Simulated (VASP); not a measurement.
# Ga4SbAs3 (R3m) in VASP: single point with PBE

Aim: the single point of Ga4SbAs3 with PBE.

Program: VASP 6.6.1. These are calculated values, not measurements. Logs are shortened: lines on timing, memory, paths and dates and some standing lists are left out, and cuts for length are marked.

### 1 The cell of the first run

The structure is trigonal, space group R3m (No. 160). Conventional cell: a = 4.152 Å, b = 4.152 Å, c = 40.640 Å, α = 90.00°, β = 90.00°, γ = 120.00°. As (site symmetry 3m) has 4 Ga at 2.48 to 2.52 Å within 3.3 Å. As (site symmetry 3m) has 4 Ga at 2.49 to 2.53 Å within 3.3 Å. Within 3.3 Å of As (site symmetry 3m) lie 4 Ga at 2.49 to 2.52 Å. Within 3.4 Å of Sb (site symmetry 3m) lie 4 Ga at 2.60 to 2.68 Å. Ga (site symmetry 3m) has 4 As at 2.49 to 2.52 Å within 3.3 Å. Ga (site symmetry 3m) has 4 As at 2.49 to 2.53 Å within 3.3 Å. Within 3.3 Å of Ga (site symmetry 3m) lie 3 As at 2.52 Å and 1 Sb at 2.68 Å. Ga (site symmetry 3m) has 1 As at 2.48 Å and 3 Sb at 2.60 Å within 3.3 Å.

### 2 Single point, PBE

Input file INCAR:

```
SYSTEM = Ga4SbAs3
ALGO = Normal
EDIFF = 1E-7
ENCUT = 520
GGA = PE
ISIF = 2
ISMEAR = -1
LASPH = .True.
LCHARG = .True.
LELF = .True.
LREAL = .False.
LVHAR = .True.
LWAVE = .False.
NBANDS = 46
NELM = 80
PREC = Accurate
SIGMA = 0.02
```

Input file KPOINTS:

```
k-points
0
Gamma
  6 6 6
  0 0 0
```

Input file POSCAR:

```
Ga4SbAs3
1.0
    2.0759401914      1.1985446283     13.5468178704
   -2.0759401914      1.1985446283     13.5468178704
    0.0000000000     -2.3970892566     13.5468178704
As Sb Ga
3 1 4
Direct
    0.0024667082      0.0024667082      0.0024667082
    0.7499892851      0.7499892851      0.7499892851
    0.4975876806      0.4975876806      0.4975876806
    0.2498237627      0.2498237627      0.2498237627
    0.6886497923      0.6886497923      0.6886497923
    0.4362168233      0.4362168233      0.4362168233
    0.1837647536      0.1837647536      0.1837647536
    0.9415011942      0.9415011942      0.9415011942
```

Potentials or basis: VASP PAW PBE potentials, release 64 (As, Sb, Ga_d).

Run with:

```sh
cat potpaw_PBE.64/As/POTCAR potpaw_PBE.64/Sb/POTCAR potpaw_PBE.64/Ga_d/POTCAR > POTCAR
mpirun -np 1 vasp_std > vasp.out
```

OUTCAR:

```text
SYSTEM = Ga4SbAs3
   EDIFF = 1E-7
   ENCUT = 520
   GGA = PE
   ISIF = 2
   ISMEAR = -1
   LASPH = .True.
   LREAL = .False.
   NELM = 80
   PREC = Accurate

 ion  position               nearest neighbor table
   1  0.002  0.002  0.002-   8 2.48   5 2.52   5 2.52   5 2.52
   2  0.750  0.750  0.750-   5 2.49   6 2.53   6 2.53   6 2.53
   3  0.498  0.498  0.498-   6 2.49   7 2.52   7 2.52   7 2.52
   4  0.250  0.250  0.250-   8 2.60   8 2.60   8 2.60   7 2.68
   5  0.689  0.689  0.689-   2 2.49   1 2.52   1 2.52   1 2.52
   6  0.436  0.436  0.436-   3 2.49   2 2.53   2 2.53   2 2.53
   7  0.184  0.184  0.184-   3 2.52   3 2.52   3 2.52   4 2.68
   8  0.942  0.942  0.942-   1 2.48   4 2.60   4 2.60   4 2.60

  LATTYP: Found a trigonal (rhomboedric) cell.
 ALAT       =    13.7572639474
 COS(alpha) =     0.9544597374

  Lattice vectors:

 A1 = (   2.0759401914,   1.1985446283,  13.5468178704)
 A2 = (  -2.0759401914,   1.1985446283,  13.5468178704)
 A3 = (   0.0000000000,  -2.3970892566,  13.5468178704)

Analysis of symmetry for initial positions (statically):
=====================================================================
 Subroutine PRICEL returns:
 Original cell was already a primitive cell.

 Routine SETGRP: Setting up the symmetry group for a
 trigonal (rhombohedral) supercell.

 Subroutine GETGRP returns: Found  6 space group operations
 (whereof  6 operations were pure point group operations)
 out of a pool of 12 trial point group operations.

The static configuration has the point symmetry C_3v.

Analysis of symmetry for dynamics (positions and initial velocities):
=====================================================================
 Subroutine PRICEL returns:
 Original cell was already a primitive cell.

 Routine SETGRP: Setting up the symmetry group for a
 trigonal (rhombohedral) supercell.

 Subroutine GETGRP returns: Found  6 space group operations
 (whereof  6 operations were pure point group operations)
 out of a pool of 12 trial point group operations.

The dynamic configuration has the point symmetry C_3v.

 Subroutine INISYM returns: Found  6 space group operations
 (whereof  6 operations are pure point group operations),
 and found     1 'primitive' translations

----------------------------------------------------------------------------------------

                                     Primitive cell

  volume of cell :     202.2356

  direct lattice vectors                    reciprocal lattice vectors
     2.075940191  1.198544628 13.546817870     0.240854723  0.139057539  0.024606025
    -2.075940191  1.198544628 13.546817870    -0.240854723  0.139057539  0.024606025
     0.000000000 -2.397089257 13.546817870     0.000000000 -0.278115078  0.024606025

  length of vectors
    13.757263947 13.757263947 13.757263947     0.279201456  0.279201456  0.279201456

  position of ions in fractional coordinates (direct lattice)
     0.002466708  0.002466708  0.002466708
     0.749989285  0.749989285  0.749989285
     0.497587681  0.497587681  0.497587681
     0.249823763  0.249823763  0.249823763
     0.688649792  0.688649792  0.688649792
     0.436216823  0.436216823  0.436216823
     0.183764754  0.183764754  0.183764754
     0.941501194  0.941501194  0.941501194

  ion indices of the primitive-cell ions
   primitive index   ion index
                 1           1
                 2           2
                 3           3
                 4           4
                 5           5
                 6           6
                 7           7
                 8           8

----------------------------------------------------------------------------------------

 KPOINTS: k-points

Automatic generation of k-mesh.
 Grid dimensions read from file:
 generate k-points for:    6    6    6

 Generating k-lattice:

  Cartesian coordinates                     Fractional coordinates (reciprocal lattice)
     0.040142454  0.023176257  0.004101004     0.166666667  0.000000000  0.000000000
    -0.040142454  0.023176257  0.004101004     0.000000000  0.166666667  0.000000000
     0.000000000 -0.046352513  0.004101004     0.000000000  0.000000000  0.166666667

  Length of vectors
     0.046533576  0.046533576  0.046533576

  Shift w.r.t. Gamma in fractional coordinates (k-lattice)
     0.000000000  0.000000000  0.000000000

 Subroutine IBZKPT returns following result:
 ===========================================

 Found     32 irreducible k-points:

 Following reciprocal coordinates:
            Coordinates               Weight
  0.000000  0.000000  0.000000      1.000000
  0.166667 -0.000000  0.000000      6.000000
  0.333333  0.000000  0.000000      6.000000
  0.500000 -0.000000 -0.000000      3.000000
  0.166667  0.166667  0.000000      6.000000
  0.333333  0.166667  0.000000     12.000000
[... 16 lines left out ...]
  0.500000  0.500000  0.166667      6.000000
 -0.333333  0.500000  0.166667     12.000000
 [... further k-points ...]
   k-points           NKPTS =     32   k-points in BZ     NKDIM =     32   number of bands    NBANDS=     46
   number of dos      NEDOS =    301   number of ions     NIONS =      8
   total plane-waves  NPLWV = ******
   dimension x,y,z NGX =   108 NGY =  108 NGZ =  108
   dimension x,y,z NGXF=   216 NGYF=  216 NGZF=  216
   ions per type =               3   1   4
   NGX,Y,Z   is equivalent  to a cutoff of  13.05, 13.05, 13.05 a.u.
   NGXF,Y,Z  is equivalent  to a cutoff of  26.10, 26.10, 26.10 a.u.
 SYSTEM =  Ga4SbAs3
   PREC   = accura    normal or accurate (medium, high low for compatibility)
   ISTART =      0    job   : 0-new  1-cont  2-samecut
   ICHARG =      2    charge: 1-file 2-atom 10-const
   ISPIN  =      1    spin polarized calculation?
   LNONCOLLINEAR =      F non collinear calculations
   LSORBIT =      F    spin-orbit coupling
   LASPH  =      T    aspherical Exc in radial PAW
   ENCUT  =  520.0 eV  38.22 Ry    6.18 a.u.  25.58 25.58 25.58*2*pi/ulx,y,z
   NELM   =     80;   NELMIN=  2; NELMDL= -5     # of ELM steps
   EDIFF  = 0.1E-06   stopping-criterion for ELM
   LREAL  =      F    real-space projection
   EDIFFG = 0.1E-05   stopping-criterion for IOM
   NSW    =      0    number of steps for IOM
   IBRION =     -1    ionic relax: 0-MD 1-quasi-New 2-CG
   NFREE  =      0    steps in history (QN), initial steepest desc. (CG)
   ISIF   =      2    stress and relaxation
   ISYM   =      2    0-nonsym 1-usesym 2-fastsym
   POTIM  = 0.5000    time-step for ionic-motion
   TEBEG  =    0.0;   TEEND  =   0.0 temperature during run
   PSTRESS=    0.0 pullay stress
   NELECT =      72.0000    total number of electrons
   NUPDOWN=      -1.0000    fix difference up-down
   EMIN   =  10.00;   EMAX   =-10.00  energy-range for DOS
   EFERMI =   0.00;   METHOD = LEGACY
   ISMEAR =    -1;   SIGMA  =   0.02  broadening in eV -4-tet -1-fermi 0-gaus
   EFERMI_NEDOS =   21; number of points for ismear=-14 and -15
   IALGO  =     38    algorithm
   IMIX   =      4    mixing-type and parameters
     AMIX     =   0.40;   BMIX     =  1.00
     AMIX_MAG =   1.60;   BMIX_MAG =  1.00
  volume/ion in A,a.u.               =      25.28       170.59
  Fermi-wavevector in a.u.,A,eV,Ry     =   1.160290  2.192630 18.317148  1.346272
  Thomas-Fermi vector in A             =   2.296874
   LORBIT       =      0    0 simple, 1 ext, 2 COOP (PROOUT), +10 PAW based schemes
   GGA     = PE    functional components
   LHFCALC =     F    Hartree Fock is set to
   AEXX    =    0.0000 exact exchange contribution
   IVDW    =     0    specifies the selected vdW correction
   LEPSILON=     F    determine dielectric tensor
   LRPA    =     F    only Hartree local field effects (RPA)
 non-spin polarized calculation
  energy-cutoff  :      520.00
  volume of cell :      202.24
 maximum number of plane-waves:      5486
 NGX is ok and might be reduce to   108
   NGX = 51   NGY = 51   NGZ = 51

 number of electron      72.0000004 magnetization

 Free energy of the ion-electron system (eV)
  ---------------------------------------------------
  ext. energy  EPLUGINS =         0.00000000
  ---------------------------------------------------
  free energy    TOTEN  =       -31.94996280 eV

  energy without entropy =      -31.94866728  energy(sigma->0) =      -31.94931504

 E-fermi :   4.1283     XC(G=0):  -9.2332

 val. band max:        4.1260417617   @ k =   0.0000   0.0000   0.0000
 cond. band min:       4.1908840379   @ k =   0.3333   0.3333   0.3333
 fundamental gap:      0.0648422762
 Fermi energy:         4.1283266180

 k-point     1 :       0.0000    0.0000    0.0000
  band No.  band energies     occupation
      1     -11.1587      2.00000
      2     -11.1320      2.00000
      3     -11.1144      2.00000
      4     -11.1144      2.00000
      5     -11.1063      2.00000
      6     -11.0889      2.00000
[... 38 lines left out ...]
     45       7.9830      0.00000
     46       8.0354      0.00000

 k-point     2 :       0.1667   -0.0000    0.0000
  band No.  band energies     occupation
      1     -11.1648      2.00000
      2     -11.1381      2.00000
      3     -11.1179      2.00000
      4     -11.1100      2.00000
      5     -11.1065      2.00000
      6     -11.0906      2.00000
[... 38 lines left out ...]
     45       8.0632      0.00000
     46       8.2080      0.00000

 k-point     3 :       0.3333    0.0000    0.0000
  band No.  band energies     occupation
      1     -11.1798      2.00000
      2     -11.1536      2.00000
      3     -11.1237      2.00000
      4     -11.1153      2.00000
      5     -11.1028      2.00000
      6     -11.0856      2.00000
[... 38 lines left out ...]
     45       8.5910      0.00000
     46       8.7357      0.00000

 k-point     4 :       0.5000   -0.0000   -0.0000
  band No.  band energies     occupation
      1     -11.1879      2.00000
      2     -11.1615      2.00000
      3     -11.1331      2.00000
      4     -11.1136      2.00000
      5     -11.1000      2.00000
      6     -11.0827      2.00000
[... 920 lines left out ...]
     45       8.9252      0.00000
     46       9.1143      0.00000

 k-point    23 :       0.5000    0.5000    0.1667
  band No.  band energies     occupation
      1     -11.1799      2.00000
      2     -11.1535      2.00000
      3     -11.1239      2.00000
      4     -11.1153      2.00000
      5     -11.1028      2.00000
      6     -11.0856      2.00000
[... 38 lines left out ...]
     45       9.1824      0.00000
     46       9.4127      0.00000

 k-point    24 :      -0.3333    0.5000    0.1667
  band No.  band energies     occupation
      1     -11.1847      2.00000
      2     -11.1593      2.00000
      3     -11.1313      2.00000
      4     -11.1140      2.00000
      5     -11.1009      2.00000
      6     -11.0825      2.00000
[... 38 lines left out ...]
     45       8.6029      0.00000
     46       8.9429      0.00000

 [... further k-points ...]
[... 5 lines left out ...]
  --------------------------------------------------------------------------------------
  -------------------------------------------------------------------------------------
  Total        0.1835387      0.1835387      0.1981753      0.0000000      0.0000000      0.0000000
  in kB        1.4540543      1.4540543      1.5700107      0.0000000      0.0000000      0.0000000
  external PRESSURE =       1.4927064 kB  Pullay stress =       0.0000000 kB

 VOLUME and BASIS-vectors are now :
 -----------------------------------------------------------------------------
  energy-cutoff  :      520.00
  volume of cell :      202.24
      direct lattice vectors                 reciprocal lattice vectors
     2.075940191  1.198544628 13.546817870     0.240854723  0.139057539  0.024606025
    -2.075940191  1.198544628 13.546817870    -0.240854723  0.139057539  0.024606025
     0.000000000 -2.397089257 13.546817870     0.000000000 -0.278115078  0.024606025

 POSITION                                       TOTAL-FORCE (eV/Angst)
 -----------------------------------------------------------------------------------
      0.00000      0.00000      0.10025         0.000000      0.000000      0.003730
      0.00000      0.00000     30.47990         0.000000      0.000000      0.000608
      0.00000      0.00000     20.22219         0.000000      0.000000      0.001200
      0.00000      0.00000     10.15295         0.000000     -0.000000     -0.003580
      0.00000      0.00000     27.98704         0.000000     -0.000000     -0.001736
      0.00000      0.00000     17.72805         0.000000     -0.000000      0.000989
      0.00000      0.00000      7.46828         0.000000      0.000000      0.002780
      0.00000      0.00000     38.26304         0.000000      0.000000     -0.003991
 -----------------------------------------------------------------------------------
    total drift:                               -0.000000     -0.000000     -0.000286

  FREE ENERGIE OF THE ION-ELECTRON SYSTEM (eV)
  ---------------------------------------------------
  free  energy   TOTEN  =       -31.9499627998 eV

  energy  without entropy=      -31.9486672799  energy(sigma->0) =      -31.94931504
```

Wall time 43 min (1 thread of Intel Xeon 6975P-C (Granite Rapids), shared host); peak memory 2.1 GiB.

Results:

| Item | Value |
| --- | --- |
| Free energy | -31.9500 eV |
| Pressure | 0.1 GPa |
| Largest force | 0.004 eV/Å |
| Band gap on the k mesh | zero (bands 36 and 37 overlap by 0.01 eV) |

Forces in eV/Å, atoms in the order of the input:
```
As   0.000  0.000  0.004
As   0.000  0.000  0.001
As   0.000  0.000  0.001
Sb   0.000  0.000 -0.004
Ga   0.000  0.000 -0.002
Ga   0.000  0.000  0.001
Ga   0.000  0.000  0.003
Ga   0.000  0.000 -0.004
```

Levels at points of the mesh, in eV from the Fermi level:
```
           k point  band 32  band 33  band 34  band 35  band 36  band 37  band 38  band 39  band 40  band 41
(0.00, 0.00, 0.00)    -0.92    -0.92    -0.62    -0.41     0.00     0.00     0.11     0.39     1.60     3.07
(0.50, 0.00, 0.00)    -2.63    -2.50    -2.41    -1.87    -1.42     1.07     1.18     1.29     1.64     2.03
(0.50, 0.50, 0.00)    -2.85    -2.45    -2.10    -1.44    -1.30     0.29     1.05     1.09     1.49     1.88
(0.50, 0.50, 0.50)    -1.34    -0.84    -0.84    -0.05    -0.05     0.08     0.30     0.51     1.76     3.22
```

Caveat: semilocal functionals underestimate gaps, and a narrow one can read as zero; spin-orbit coupling is left out, which moves the levels of the heavy elements.

The gap in the log of VASP goes by the Fermi energy; the results here count the filled bands.